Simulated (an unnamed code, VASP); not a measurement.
# One calculation of HgTe, two programs

Contents of INCAR:

```
ALGO = Normal ; EDIFF = 1E-6
EDIFFG = -0.01 ; ENCUT = 600
GGA = PE ; IBRION = 2
ISIF = 3 ; ISMEAR = 0
LASPH = T ; LCHARG = F
LREAL = F ; LWAVE = F
NELM = 60 ; NSW = 80
PREC = Accurate ; SIGMA = 0.02
```

The input KPOINTS:

```
k-points
0
Gamma
  6 6 4
```

POSCAR

```
HgTe
1.0
    4.6554375016      0.0000000000      0.0000000000
   -2.3277187508      4.0317271421      0.0000000000
    0.0000000000      0.0000000000     10.4231886400
Hg Te
3 3
Direct
    0.3161415300      0.3161415300      0.0000000000
    0.0000000000      0.6838584700      0.6666666667
    0.6838584700      0.0000000000      0.3333333333
    0.4855709500      0.4855709500      0.5000000000
    0.0000000000      0.5144290500      0.1666666667
    0.5144290500      0.0000000000      0.8333333333
```

Input for the unnamed code:

```yaml
crystal:
  lattice:
    - [4.6554375016, 0.0, 0.0]
    - [-2.3277187508, 4.0317271421, 0.0]
    - [0.0, 0.0, 10.42318864]
  atoms:
    - { symbol: Hg, position: [0.31614153, 0.31614153, 0.0] }
    - { symbol: Hg, position: [0.0, 0.68385847, 0.6666666667] }
    - { symbol: Hg, position: [0.68385847, 0.0, 0.3333333333] }
    - { symbol: Te, position: [0.48557095, 0.48557095, 0.5] }
    - { symbol: Te, position: [0.0, 0.51442905, 0.1666666667] }
    - { symbol: Te, position: [0.51442905, 0.0, 0.8333333333] }
basis:
  ecutwfc: 420
kpoints:
  mp_grid: { grid: [6, 6, 4] }
hamiltonian:
  xc: pbe
scf:
  occupations: { method: gaussian, width: 0.02 }
output:
  forces: true
  stress: true
  eigenvalues: true
relax:
  adjacent_minimum: "off"
  f_tol: 0.01
  max_steps: 60
  cell: { stress_tol: 0.05 }
```

Alike in both runs: task relaxation of cell and atoms; functional PBE; k mesh 6 × 6 × 4; occupations gaussian, width 0.02 eV; no spin polarisation.

```csv
,VASP,unnamed code
version,VASP 6.6.1,unnamed code
potentials or method,"VASP PAW PBE potentials, release 64 (Hg, Te), cutoff 600 eV","scalar-relativistic, plane waves, PAW"
valence electrons in the cell,54,108
```

```tsv
	VASP	unnamed code	unnamed code less VASP
gap on the k mesh at the Fermi level, each at its own relaxed structure (eV)	0.59	0.60	+0.009
relaxed volume (Å³/atom)	33.67	33.57	-0.100
relaxed cell length with the largest relative difference (Å)	4.736	4.726	-0.0103
```

VASP's potentials hold 54 valence electrons a cell and the unnamed code's 108, so a difference there can come from the potentials and not from the codes.

Neither program's run includes spin-orbit coupling.

Cost of the runs:

- unnamed code: 136 s of wall time on 1 thread of a virtual AMD Turin (Zen 5), started by `dft run input.yaml --threads 1 --pin off --max-ram 2560MiB --backend cpu --events-out ev --progress --plain --runs-dir out`.

Each time is that of a single run on a shared host, so it is rough. The unnamed code's time covers its whole relaxation, of 5 steps. The unnamed code was a development build.
